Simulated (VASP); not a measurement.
# Mn (P6/mmm) in VASP: single point with LDA

Aim: the single point of Mn with LDA.

Program: VASP 6.6.1. These are calculated values, not measurements. Logs are shortened: lines on timing, memory, paths and dates and some standing lists are left out, and cuts for length are marked.

## Step 1: The cell of the first run

It takes space group P6/mmm (No. 191, hexagonal). The conventional cell has a = 3.787 Å, b = 3.787 Å, c = 2.385 Å, α = 90.00°, β = 90.00°, γ = 120.00°. Mn (site symmetry 6/mmm) has 14 Mn at 2.39 to 2.49 Å within 3.2 Å. Within 2.9 Å of Mn (site symmetry -6m2) lie 11 Mn at 2.19 to 2.49 Å.

This isn't the form of Mn at room conditions, which is a 58-atom cubic cell.

## Step 2: Single point, LDA, collinear spin, ferromagnetic start

INCAR reads:

```
ALGO = Normal ; EDIFF = 1E-7
ENCUT = 520 ; ISIF = 2
ISMEAR = -1 ; ISPIN = 2
LASPH = True ; LCHARG = False
LMAXMIX = 4 ; LORBIT = 11
LREAL = False ; LWAVE = False
MAGMOM = 3 3 3 ; NBANDS = 30
NELM = 150 ; PREC = Accurate
SIGMA = 0.05
```

KPOINTS reads:

```
k-points
0
Gamma
  10 10 13
```

POSCAR reads:

```
Mn
1.0
    3.7873760606      0.0000000000      0.0000000000
   -1.8936880303      3.2799638822      0.0000000000
    0.0000000000      0.0000000000      2.3854328577
Mn
3
Direct
    0.0000000000      0.0000000000      0.0000000000
    0.3333333333      0.6666666667      0.5000000000
    0.6666666667      0.3333333333      0.5000000000
```

Potentials or basis: VASP PAW LDA potentials, release 64 (Mn_pv).

Started as:

```
$ cat potpaw_LDA.64/Mn_pv/POTCAR > POTCAR
$ mpirun -np 1 vasp_std > vasp.out
```

OUTCAR:

```text
EDIFF = 1E-7
   ENCUT = 520
   ISIF = 2
   ISMEAR = -1
   ISPIN = 2
   LASPH = True
   LORBIT = 11
   LREAL = False
   NELM = 150
   PREC = Accurate

 ion  position               nearest neighbor table
   1  0.000  0.000  0.000-   2 2.49   3 2.49   2 2.49   3 2.49   3 2.49   3 2.49   2 2.49   2 2.49
                             3 2.49   3 2.49   2 2.49   2 2.49
   2  0.333  0.667  0.500-   3 2.19   3 2.19   3 2.19   1 2.49   1 2.49   1 2.49   1 2.49   1 2.49
                             1 2.49
   3  0.667  0.333  0.500-   2 2.19   2 2.19   2 2.19   1 2.49   1 2.49   1 2.49   1 2.49   1 2.49
                             1 2.49

  LATTYP: Found a hexagonal cell.
 ALAT       =     3.7873760606
 C/A-ratio  =     0.6298378665

  Lattice vectors:

 A1 = (   3.7873760606,   0.0000000000,   0.0000000000)
 A2 = (  -1.8936880303,   3.2799638822,   0.0000000000)
 A3 = (   0.0000000000,   0.0000000000,   2.3854328577)

Analysis of symmetry for initial positions (statically):
=====================================================================
 Subroutine PRICEL returns:
 Original cell was already a primitive cell.

 Routine SETGRP: Setting up the symmetry group for a
 hexagonal supercell.

 Subroutine GETGRP returns: Found 24 space group operations
 (whereof 24 operations were pure point group operations)
 out of a pool of 24 trial point group operations.

The static configuration has the point symmetry D_6h.

Analysis of symmetry for dynamics (positions and initial velocities):
=====================================================================
 Subroutine PRICEL returns:
 Original cell was already a primitive cell.

 Routine SETGRP: Setting up the symmetry group for a
 hexagonal supercell.

 Subroutine GETGRP returns: Found 24 space group operations
 (whereof 24 operations were pure point group operations)
 out of a pool of 24 trial point group operations.

The dynamic configuration has the point symmetry D_6h.

Analysis of structural, dynamic, and magnetic symmetry:
=====================================================================
 Subroutine PRICEL returns:
 Original cell was already a primitive cell.

 Routine SETGRP: Setting up the symmetry group for a
 hexagonal supercell.

 Subroutine GETGRP returns: Found 24 space group operations
 (whereof 24 operations were pure point group operations)
 out of a pool of 24 trial point group operations.

The overall configuration has the point symmetry D_6h.

 Subroutine INISYM returns: Found 24 space group operations
 (whereof 24 operations are pure point group operations),
 and found     1 'primitive' translations

----------------------------------------------------------------------------------------

                                     Primitive cell

  volume of cell :      29.6329

  direct lattice vectors                    reciprocal lattice vectors
     3.787376061  0.000000000  0.000000000     0.264035043  0.152440703  0.000000000
    -1.893688030  3.279963882  0.000000000     0.000000000  0.304881406  0.000000000
     0.000000000  0.000000000  2.385432858     0.000000000  0.000000000  0.419211128

  length of vectors
     3.787376061  3.787376061  2.385432858     0.304881406  0.304881406  0.419211128

  position of ions in fractional coordinates (direct lattice)
     0.000000000  0.000000000  0.000000000
     0.333333333  0.666666667  0.500000000
     0.666666667  0.333333333  0.500000000

  ion indices of the primitive-cell ions
   primitive index   ion index
                 1           1
                 2           2
                 3           3

----------------------------------------------------------------------------------------

 KPOINTS: k-points

Automatic generation of k-mesh.
 Grid dimensions read from file:
 generate k-points for:   10   10   13

 Generating k-lattice:

  Cartesian coordinates                     Fractional coordinates (reciprocal lattice)
     0.026403504  0.015244070  0.000000000     0.100000000  0.000000000  0.000000000
     0.000000000  0.030488141  0.000000000     0.000000000  0.100000000  0.000000000
     0.000000000  0.000000000  0.032247010     0.000000000  0.000000000  0.076923077

  Length of vectors
     0.030488141  0.030488141  0.032247010

  Shift w.r.t. Gamma in fractional coordinates (k-lattice)
     0.000000000  0.000000000  0.000000000

 Subroutine IBZKPT returns following result:
 ===========================================

 Found     98 irreducible k-points:

 Following reciprocal coordinates:
            Coordinates               Weight
  0.000000  0.000000  0.000000      1.000000
  0.100000  0.000000  0.000000      6.000000
  0.200000  0.000000  0.000000      6.000000
  0.300000 -0.000000  0.000000      6.000000
  0.400000 -0.000000  0.000000      6.000000
  0.500000 -0.000000  0.000000      3.000000
[... 16 lines left out ...]
  0.300000  0.100000  0.076923     24.000000
  0.400000  0.100000  0.076923     24.000000
 [... further k-points ...]
   k-points           NKPTS =     98   k-points in BZ     NKDIM =     98   number of bands    NBANDS=     30
   number of dos      NEDOS =    301   number of ions     NIONS =      3
   total plane-waves  NPLWV =  14112
   dimension x,y,z NGX =    28 NGY =   28 NGZ =   18
   dimension x,y,z NGXF=    56 NGYF=   56 NGZF=   36
   ions per type =               3
   NGX,Y,Z   is equivalent  to a cutoff of  12.29, 12.29, 12.54 a.u.
   NGXF,Y,Z  is equivalent  to a cutoff of  24.58, 24.58, 25.09 a.u.
 SYSTEM =  unknown system
   PREC   = accura    normal or accurate (medium, high low for compatibility)
   ISTART =      0    job   : 0-new  1-cont  2-samecut
   ICHARG =      2    charge: 1-file 2-atom 10-const
   ISPIN  =      2    spin polarized calculation?
   LNONCOLLINEAR =      F non collinear calculations
   LSORBIT =      F    spin-orbit coupling
   LASPH  =      T    aspherical Exc in radial PAW
   ENCUT  =  520.0 eV  38.22 Ry    6.18 a.u.   7.04  7.04  4.44*2*pi/ulx,y,z
   NELM   =    150;   NELMIN=  2; NELMDL= -5     # of ELM steps
   EDIFF  = 0.1E-06   stopping-criterion for ELM
   LREAL  =      F    real-space projection
   EDIFFG = 0.1E-05   stopping-criterion for IOM
   NSW    =      0    number of steps for IOM
   IBRION =     -1    ionic relax: 0-MD 1-quasi-New 2-CG
   NFREE  =      0    steps in history (QN), initial steepest desc. (CG)
   ISIF   =      2    stress and relaxation
   ISYM   =      2    0-nonsym 1-usesym 2-fastsym
   POTIM  = 0.5000    time-step for ionic-motion
   TEBEG  =    0.0;   TEEND  =   0.0 temperature during run
   PSTRESS=    0.0 pullay stress
   NELECT =      39.0000    total number of electrons
   NUPDOWN=      -1.0000    fix difference up-down
   EMIN   =  10.00;   EMAX   =-10.00  energy-range for DOS
   EFERMI =   0.00;   METHOD = LEGACY
   ISMEAR =    -1;   SIGMA  =   0.05  broadening in eV -4-tet -1-fermi 0-gaus
   EFERMI_NEDOS =   21; number of points for ismear=-14 and -15
   IALGO  =     38    algorithm
   IMIX   =      4    mixing-type and parameters
     AMIX     =   0.40;   BMIX     =  1.00
     AMIX_MAG =   1.60;   BMIX_MAG =  1.00
  volume/ion in A,a.u.               =       9.88        66.66
  Fermi-wavevector in a.u.,A,eV,Ry     =   1.794065  3.390291 43.792646  3.218669
  Thomas-Fermi vector in A             =   2.856097
   LORBIT       =     11    0 simple, 1 ext, 2 COOP (PROOUT), +10 PAW based schemes
   GGA     = CA    functional components
   LHFCALC =     F    Hartree Fock is set to
   AEXX    =    0.0000 exact exchange contribution
   IVDW    =     0    specifies the selected vdW correction
   LEPSILON=     F    determine dielectric tensor
   LRPA    =     F    only Hartree local field effects (RPA)
 spin polarized calculation
  energy-cutoff  :      520.00
  volume of cell :       29.63
 maximum number of plane-waves:       812
   NGX = 15   NGY = 15   NGZ =  9

 number of electron      39.0000008 magnetization       0.0009169

 number of electron      39.0000008 magnetization      -0.0000748

 Free energy of the ion-electron system (eV)
  ---------------------------------------------------
  ext. energy  EPLUGINS =         0.00000000
  ---------------------------------------------------
  free energy    TOTEN  =       -30.30924996 eV

  energy without entropy =      -30.28539672  energy(sigma->0) =      -30.29732334

 E-fermi :  11.4767     XC(G=0): -14.8774

 val. band max:       11.4688420581   @ k =   0.0000   0.0000   0.2308
 cond. band min:      11.4930176928   @ k =   0.3000   0.1000   0.0000
 fundamental gap:      0.0241756347
 Fermi energy:        11.4766739303

 spin component 1

 k-point     1 :       0.0000    0.0000    0.0000
  band No.  band energies     occupation
      1     -36.5025      1.00000
      2     -36.5025      1.00000
      3     -36.0692      1.00000
      4     -36.0692      1.00000
      5     -35.8837      1.00000
      6     -35.6270      1.00000
[... 22 lines left out ...]
     29      21.1051      0.00000
     30      24.2112      0.00000

 k-point     2 :       0.1000    0.0000    0.0000
  band No.  band energies     occupation
      1     -36.5302      1.00000
      2     -36.5078      1.00000
      3     -36.0349      1.00000
      4     -36.0280      1.00000
      5     -35.8761      1.00000
      6     -35.6312      1.00000
[... 22 lines left out ...]
     29      22.8612      0.00000
     30      24.7439      0.00000

 k-point     3 :       0.2000    0.0000    0.0000
  band No.  band energies     occupation
      1     -36.5899      1.00000
      2     -36.5022      1.00000
      3     -35.9555      1.00000
      4     -35.9326      1.00000
      5     -35.8544      1.00000
      6     -35.6434      1.00000
[... 682 lines left out ...]
     29      26.6178      0.00000
     30      29.3773      0.00000

 k-point    24 :       0.4000    0.1000    0.0769
  band No.  band energies     occupation
      1     -36.6751      1.00000
      2     -36.3390      1.00000
      3     -36.0365      1.00000
      4     -35.8092      1.00000
      5     -35.7590      1.00000
      6     -35.7337      1.00000
[... 22 lines left out ...]
     29      28.4781      0.00000
     30      30.3007      0.00000

 [... further k-points ...]

 spin component 2

 k-point     1 :       0.0000    0.0000    0.0000
  band No.  band energies     occupation
      1     -36.5023      1.00000
      2     -36.5023      1.00000
      3     -36.0695      1.00000
      4     -36.0695      1.00000
      5     -35.8837      1.00000
      6     -35.6268      1.00000
[... 22 lines left out ...]
     29      21.1051      0.00000
     30      24.2108      0.00000

 k-point     2 :       0.1000    0.0000    0.0000
  band No.  band energies     occupation
      1     -36.5301      1.00000
      2     -36.5077      1.00000
      3     -36.0351      1.00000
      4     -36.0282      1.00000
      5     -35.8761      1.00000
      6     -35.6310      1.00000
[... 22 lines left out ...]
     29      22.8612      0.00000
     30      24.7439      0.00000

 k-point     3 :       0.2000    0.0000    0.0000
  band No.  band energies     occupation
      1     -36.5898      1.00000
      2     -36.5020      1.00000
      3     -35.9557      1.00000
      4     -35.9328      1.00000
      5     -35.8543      1.00000
      6     -35.6433      1.00000
[... 682 lines left out ...]
     29      26.6178      0.00000
     30      29.3773      0.00000

 k-point    24 :       0.4000    0.1000    0.0769
  band No.  band energies     occupation
      1     -36.6750      1.00000
      2     -36.3389      1.00000
      3     -36.0366      1.00000
      4     -35.8091      1.00000
      5     -35.7592      1.00000
      6     -35.7338      1.00000
[... 22 lines left out ...]
     29      28.4781      0.00000
     30      30.3007      0.00000

 [... further k-points ...]
[... 5 lines left out ...]
  --------------------------------------------------------------------------------------
  -------------------------------------------------------------------------------------
  Total        1.5745714      1.5745714      1.5069012      0.0000000      0.0000000      0.0000000
  in kB       85.1330639     85.1330639     81.4743064      0.0000000      0.0000000      0.0000000
  external PRESSURE =      83.9134781 kB  Pullay stress =       0.0000000 kB

 VOLUME and BASIS-vectors are now :
 -----------------------------------------------------------------------------
  energy-cutoff  :      520.00
  volume of cell :       29.63
      direct lattice vectors                 reciprocal lattice vectors
     3.787376061  0.000000000  0.000000000     0.264035043  0.152440703  0.000000000
    -1.893688030  3.279963882  0.000000000     0.000000000  0.304881406  0.000000000
     0.000000000  0.000000000  2.385432858     0.000000000  0.000000000  0.419211128

 POSITION                                       TOTAL-FORCE (eV/Angst)
 -----------------------------------------------------------------------------------
      0.00000      0.00000      0.00000        -0.000000      0.000000      0.000000
     -0.00000      2.18664      1.19272         0.000000      0.000000     -0.000000
      1.89369      1.09332      1.19272        -0.000000      0.000000      0.000000
 -----------------------------------------------------------------------------------
    total drift:                               -0.000000      0.000000     -0.000000

  FREE ENERGIE OF THE ION-ELECTRON SYSTEM (eV)
  ---------------------------------------------------
  free  energy   TOTEN  =       -30.3092499559 eV

  energy  without entropy=      -30.2853967162  energy(sigma->0) =      -30.29732334

 total charge

# of ion       s       p       d       tot
------------------------------------------
    1        0.436   6.437   5.252  12.126
    2        0.467   6.459   5.320  12.247
    3        0.467   6.459   5.320  12.247
--------------------------------------------------
tot          1.371  19.355  15.892  36.619

 magnetization (x)

# of ion       s       p       d       tot
------------------------------------------
    1       -0.000  -0.000  -0.000  -0.000
    2        0.000   0.000   0.000   0.000
    3        0.000   0.000   0.000   0.000
--------------------------------------------------
tot          0.000   0.000  -0.000  -0.000
```

Wall time 2 min (1 thread of Oxide Virtual Turin-like, shared host); peak memory 0.18 GiB.

What came out:

| Quantity | Value |
| --- | --- |
| Free energy | -30.3092 eV |
| Pressure | 8.4 GPa |
| Net moment | 0.00 μB per cell |
| Valence electrons inside the program's atomic spheres | Mn 12.13, 12.25 (each value once) |

Stress tensor (GPa, compression positive):
```
8.51 0.00 0.00
0.00 8.51 0.00
0.00 0.00 8.15
```

Levels at points of the mesh, in eV from the Fermi level:
Spin up:
| k point | band 18 | band 19 | band 20 | band 21 | band 22 | band 23 |
| --- | --- | --- | --- | --- | --- | --- |
| (0.00, 0.00, 0.00) | -0.62 | -0.62 | -0.16 | -0.16 | -0.03 | -0.03 |
| (0.50, 0.00, 0.00) | -1.14 | 0.02 | 0.13 | 1.38 | 1.57 | 1.57 |
Spin down:
```
           k point  band 17  band 18  band 19  band 20  band 21  band 22  band 23  band 24
(0.00, 0.00, 0.00)    -1.23    -0.62    -0.62    -0.16    -0.16    -0.03    -0.03     2.20
(0.50, 0.00, 0.00)    -1.22    -1.14     0.02     0.13     1.38     1.57     1.57     1.59
```

Caveat: the cell stands under pressure; the moments typed at the start vanished in this run.
